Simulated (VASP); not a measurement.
Wanted: the native input for a VASP 6.6.1 run.

| Property | Result |
| --- | --- |
| Task | single point |
| Functional | LDA |
| Potentials or basis | VASP PAW LDA potentials, release 64 (Mg, Se) |
| Cutoff | 600 eV |
| k mesh | 12 × 12 × 12 |
| Occupations | fermi-dirac, width 0.15 eV |
| Spin | no spin polarisation |
| Dipole correction | no |
| Further INCAR settings | ALGO = Normal; EDIFF = 1e-06; NBANDS = 11 |

The structure of MgSe lies in POSCAR:

```
MgSe
1.0
    3.4442000000      0.0000000000      0.0000000000
    0.0000000000      3.4442000000      0.0000000000
    0.0000000000      0.0000000000      3.4442000000
Mg Se
1 1
Direct
    0.0000000000      0.0000000000      0.0000000000
    0.5000000000      0.5000000000      0.5000000000
```

One way to write it, as run:

INCAR

```
SYSTEM = MgSe
PREC     = Accurate       ! precision mode
ENCUT    = 600            ! plane-wave cutoff, eV
EDIFF    = 1E-6           ! SCF threshold, eV
ISMEAR   = -1             ! smearing method
SIGMA    = 0.15           ! smearing width, eV
LREAL    = .False.        ! projectors in reciprocal space
LASPH    = .True.         ! aspherical terms in the spheres
NELM     = 120            ! most SCF steps
ALGO     = Normal         ! electronic algorithm
ISIF     = 2              ! what is computed and relaxed
LWAVE    = .False.        ! write WAVECAR
LCHARG   = .False.        ! write CHGCAR
GGA      = CA             ! functional
NBANDS   = 11             ! bands
GGA_COMPAT= .False.
```

KPOINTS

```
Automatic mesh
0
Gamma
  12 12 12
  0 0 0
```

Potentials or basis: VASP PAW LDA potentials, release 64 (Mg, Se).

Command:

```console
$ cat potpaw_LDA.64/Mg/POTCAR potpaw_LDA.64/Se/POTCAR > POTCAR
$ mpirun -np 1 vasp_std > vasp.out
```

It gave:

| Property | Result |
| --- | --- |
| Pressure | -3.9 GPa |
| Band gap on the k mesh | zero (bands 4 and 5 overlap by 0.68 eV) |

Caveat: the cell stands under tension; semilocal functionals underestimate gaps, and a narrow one can read as zero.

Run time: 42 s on 1 thread of Intel(R) Xeon(R) Platinum 8259CL CPU @ 2.50GHz (Skylake/Cascade Lake), on a shared host, peak memory 0.17 GiB.
